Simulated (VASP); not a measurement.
Wanted: the native input for a VASP 6.6.1 run.

```yaml
Task: single point
Functional: PBE
Dispersion: D3(BJ)
Potentials_or_basis: VASP PAW PBE potentials, release 64 (Ge_d, Se)
Cutoff: 410 eV
k_mesh: 15 × 15 × 1
Occupations: gaussian, width 0.1 eV
Spin: no spin polarisation
Dipole_correction: yes
Further_INCAR_settings: ALGO = Normal; EDIFF = 1e-06; NBANDS = 20; NELMDL = -8
```

The structure of GeSe2 lies in POSCAR:

```
GeSe2
1.0
    3.3020000000      0.0000000000      0.0000000000
   -1.6510000000      2.8596158833      0.0000000000
    0.0000000000      0.0000000000     32.0000000000
Ge Se
1 2
Direct
    0.0000000000      0.0000000000      0.5000000000
    0.3333333333      0.6666666667      0.5490781250
    0.6666666667      0.3333333333      0.4509218750
```

One way to write it, as run:

INCAR

```
ALGO     = Normal         # electronic algorithm
DIPOL    = 0.5 0.5 0.500
EDIFF    = 1E-6           # SCF threshold, eV
ENCUT    = 410            # plane-wave cutoff, eV
GGA      = PE             # functional
GGA_COMPAT= False        
IDIPOL   = 3            
ISIF     = 2              # what is computed and relaxed
ISMEAR   = 0              # smearing method
IVDW     = 12             # dispersion correction
LASPH    = True           # aspherical terms in the spheres
LCHARG   = True           # write CHGCAR
LDIPOL   = True         
LELF     = True           # ELF
LREAL    = False          # projectors in reciprocal space
LVACPOTAV= True         
LVHAR    = True         
LWAVE    = False          # write WAVECAR
NBANDS   = 20             # bands
NELM     = 120            # most SCF steps
NELMDL   = -8           
PREC     = Accurate       # precision mode
SIGMA    = 0.1            # smearing width, eV
```

KPOINTS

```
k-points
0
Gamma
  15 15 1
```

Potentials or basis: VASP PAW PBE potentials, release 64 (Ge_d, Se).

Command:

```sh
$ cat potpaw_PBE.64/Ge_d/POTCAR potpaw_PBE.64/Se/POTCAR > POTCAR
$ mpirun -np 1 vasp_std > vasp.out
```

It gave:

| Property | Result |
| --- | --- |
| Largest force | 0.427 eV/Å |
| Band gap on the k mesh | zero (bands 13 and 14 overlap by 0.62 eV) |
| Dispersion energy per atom | -0.297 eV |

Wall time 3.8 min on 1 thread of AMD EPYC (Zen 4) (shared host), peak memory 0.36 GiB.
